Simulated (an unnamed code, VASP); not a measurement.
# CsPtS in VASP and in the unnamed code

```
Cs Pt S
1.0
     4.65440    0.00000    0.00000
     0.00000    4.65440    0.00000
     0.00000    0.00000    5.23363
Cs Pt S
1 1 1
Direct
  0.00000 0.00000 0.00000
  0.00000 0.00000 0.50000
  0.50000 0.50000 0.50000
```

Alike in both runs: task relaxation of cell and atoms; functional PBE; k mesh 4 × 4 × 4; occupations gaussian, width 0.1 eV; no spin polarisation.

```csv
,VASP,unnamed code
version,VASP 6.6.1,unnamed code
potentials or method,"VASP PAW PBE potentials, release 64 (Cs_sv, Pt, S), cutoff 600 eV","scalar-relativistic, plane waves, PAW"
valence electrons in the cell,25,33
```

VASP gave:

- gap on the k mesh at the Fermi level, each at its own relaxed structure (eV): none
- relaxed volume (Å³/atom): 27.23
- relaxed cell length with the largest relative difference (Å): 6.466

Q: Which values does the unnamed code return?

A: gap on the k mesh at the Fermi level, each at its own relaxed structure (eV): none; relaxed volume (Å³/atom): 27.14; relaxed cell length with the largest relative difference (Å): 6.386.

A gap of «none» marks a metal or a gap that the smearing closes. VASP's potentials hold 25 valence electrons a cell and the unnamed code's 33, so a difference there can come from the potentials and not from the codes.

Spin-orbit coupling is off throughout. Noted on VASP's run: the volume moved by over 15 %.

Run times:

|  | VASP | unnamed code |
| --- | --- | --- |
| wall time | not given | 15 s |
| run on | 1 core | 1 thread |
| processor | Intel Xeon 6975P-C (Granite Rapids) | Intel Xeon 6975P-C (Granite Rapids) |
| launch command | `mpirun -np 1 vasp_std > vasp.out` | `dft run input.yaml --threads 1 --pin off --max-ram 2560MiB --backend cpu --events-out ev --progress --plain --runs-dir out` |

Each time is that of a single run on a host shared with other jobs, which can slow it. The unnamed code's time covers its whole relaxation, of 11 steps. The unnamed code was a development build. These times show the scale of the cost.
